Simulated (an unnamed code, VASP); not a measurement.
# Tl in VASP and in the unnamed code

```xyz
2
Lattice="3.2903 0.0000 0.0000 -1.6452 2.8495 0.0000 0.0000 0.0000 5.3721" Properties=species:S:1:pos:R:3 pbc="T T T"
Tl    0.0000    1.8997    1.3430
Tl    1.6452    0.9498    4.0290
```

Change from the starting cell: volume scaled by 0.8, LAPW.

Alike in both runs: task single point; functional PBE; k mesh 14 × 14 × 8; occupations fermi-dirac, width 0.1 eV; no spin polarisation.

```csv
,VASP,unnamed code
version,VASP 6.6.1,unnamed code
potentials or method,"VASP PAW PBE potentials, release 64 (Tl_d), cutoff 520 eV","all-electron LAPW, scalar-relativistic"
```

|  | VASP | unnamed code | unnamed code less VASP |
| --- | --- | --- | --- |
| pressure (GPa) | 10.5 | 10.6 | +0.10 |
| traceless stress, the component that is largest in VASP (GPa) | -0.05 | -0.04 | +0.006 |

The unnamed code ran all-electron here, and VASP with PAW potentials.

Spin-orbit coupling is off throughout.

How long it took:

|  | VASP | unnamed code |
| --- | --- | --- |
| wall time | not given | 26 s |
| run on | 1 core | 1 thread |
| processor | AMD EPYC 9R45 (Zen 5) | Intel Xeon Platinum 8488C (Sapphire Rapids) |
| launch command | `mpirun -np 1 vasp_std > vasp.out` | `dft run input.yaml --threads 1 --pin off --max-ram 2048MiB --backend cpu --events-out ev --progress --plain --runs-dir out` |

Each run was timed once on a shared host, so it is rough. A run may also have computed things that aren't shown. The unnamed code was a development build.
